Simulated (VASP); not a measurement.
Input of a VASP 6.6.1 run:

INCAR

```
ALGO = Normal
EDIFF = 1E-6
ENCUT = 500
GGA = PS
GGA_COMPAT = F
ISIF = 2
ISMEAR = 0
LASPH = T
LCHARG = F
LREAL = F
LWAVE = F
NBANDS = 15
NELM = 120
PREC = Accurate
SIGMA = 0.02
```

File KPOINTS:

```
k-points
0
Gamma
  6 6 6
```

The input POSCAR:

```
CsI
1.0
    4.8149914790      0.0427443120      0.1826680000
    0.0427443120      4.6017265890     -0.0427443120
    0.1826680000     -0.0427443120      4.8149914790
Cs I
1 1
Direct
    0.0004736490     -0.0065350556     -0.0004736490
    0.4995263510      0.5065350556      0.5004736490
```

Potentials or basis: VASP PAW PBE potentials, release 64 (Cs_sv, I).

Launch:

```console
$ cat potpaw_PBE.64/Cs_sv/POTCAR potpaw_PBE.64/I/POTCAR > POTCAR
$ mpirun -np 1 vasp_std > vasp.out
```

Q: What does it give for the pressure?

A: -1.2 GPa.

Q: Estimate the band gap on the k mesh.

A: 3.27 eV (least direct gap 3.35 eV).

Q: Predict the largest force.

A: 0.021 eV/Å.

Forces on the atoms (eV/Å):
```
Cs  -0.007  0.019  0.007
I    0.007 -0.019 -0.007
```

Caveat: the cell differs from its parent crystal (strained); the PAW data sets were made with another functional, which shifts forces and pressure a little; spin-orbit coupling is left out, which moves the levels of the heavy elements. A k mesh can miss the band edges.

The PBEsol single point behind this (2 atoms in its input) needed 2 min of wall time on one MPI rank of Intel Xeon 8259CL. The host was shared with other jobs, which can slow a run.
